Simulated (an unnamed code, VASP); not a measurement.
**BiN in VASP and in the unnamed code**

```xyz
4
Lattice="4.0523 0.0000 0.0000 0.0000 4.0523 0.0608 0.0000 0.0797 5.3119" Properties=species:S:1:pos:R:3 pbc="T T T"
Bi    2.0262    0.0166    1.1083
Bi    0.0000    2.0892    4.2339
N     0.0000    0.0000    0.0000
N     2.0262    2.0262    0.0304
```

Change from the starting cell: strain e4 = +0.03, atoms carried along.

Alike in both runs: task single point; functional PBE; k mesh 8 × 8 × 6; occupations gaussian, width 0.05 eV; no spin polarisation.

|  | VASP | unnamed code |
| --- | --- | --- |
| version | VASP 6.6.1 | unnamed code |
| potentials or method | VASP PAW PBE potentials, release 64 (Bi_d, N), cutoff 520 eV | scalar-relativistic, plane waves, PAW |
| valence electrons in the cell | 40 | 40 |

The unnamed code gave:

| Property | Result |
| --- | --- |
| gap on the k mesh at the Fermi level (eV) | none |
| pressure (GPa) | 0.1 |
| traceless stress, the component that is largest in VASP (GPa) | -1.24 |
| rms of the force components (eV/Å) | 0.117 |

**Question.** Estimate VASP's values.

**Answer.** gap on the k mesh at the Fermi level (eV): none; pressure (GPa): 0.2; traceless stress, the component that is largest in VASP (GPa): -1.25; rms of the force components (eV/Å): 0.121.

Atom by atom the forces differ by 0.016 eV/Å (rms over components). A gap of «none» marks a metal or a gap that the smearing closes.

Spin-orbit coupling is off throughout.

Cost of the runs:

|  | VASP | unnamed code |
| --- | --- | --- |
| wall time | not given | 6.8 s |
| run on | 1 core | 2 threads |
| processor | virtual AMD Turin | Arm Neoverse V2 |
| launch command | `mpirun -np 1 vasp_std > vasp.out` | `dft run input.yaml --threads 2 --pin off --max-ram 2662MiB --backend cpu --events-out ev --progress --plain --runs-dir out` |

Each run was timed once on a shared host, so it is rough. A run may also have computed things that aren't shown. The unnamed code was a development build.
